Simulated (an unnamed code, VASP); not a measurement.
# SbAs2: VASP beside the unnamed code

```
Sb As
1.0
     3.74441    0.00000    0.00000
     0.00000    3.74441    0.00000
     0.00000    0.00000   31.00107
Sb As
1 2
Direct
  0.00000 0.00000 0.27418
  0.00000 0.50000 0.21602
  0.50000 0.00000 0.33235
```

Change from the starting cell: species swapped into a sheet of the CuS2 type.

Alike in both runs: functional PBE; k mesh 6 × 6 × 1; occupations gaussian, width 0.1 eV; no spin polarisation.

The unnamed code relaxed the structure, and its values are those at the end. VASP's run is a single point on that final structure, the one shown.

|  | VASP | unnamed code |
| --- | --- | --- |
| version | VASP 6.6.1 | unnamed code |
| potentials or method | VASP PAW PBE potentials, release 64 (Sb, As) | scalar-relativistic, plane waves, PAW |
| plane-wave cutoff (eV) | 520 | 420 |
| valence electrons in the cell | 15 | 45 |

|  | VASP | unnamed code | unnamed code less VASP |
| --- | --- | --- | --- |
| gap on the k mesh at the Fermi level (eV) | none | none | - |
| rms of the force components (eV/Å) | 0.006 | 0.016 | +0.0095 |

A gap of «none» marks a metal or a gap that the smearing closes. VASP's potentials hold 15 valence electrons a cell and the unnamed code's 45, so a difference there can come from the potentials and not from the codes. The unnamed code's warnings: slab cell height set.

Spin-orbit coupling is off throughout.

How long it took:

- unnamed code: 38 s of wall time on 1 thread of an Arm Neoverse V2, started by `dft run input.yaml --threads 1 --pin off --max-ram 2048MiB --backend cpu --events-out ev --progress --plain --runs-dir out`.

Each time is that of a single run on a shared host, so it is rough. The unnamed code's time covers its whole relaxation, of 3 steps. The unnamed code was a development build.
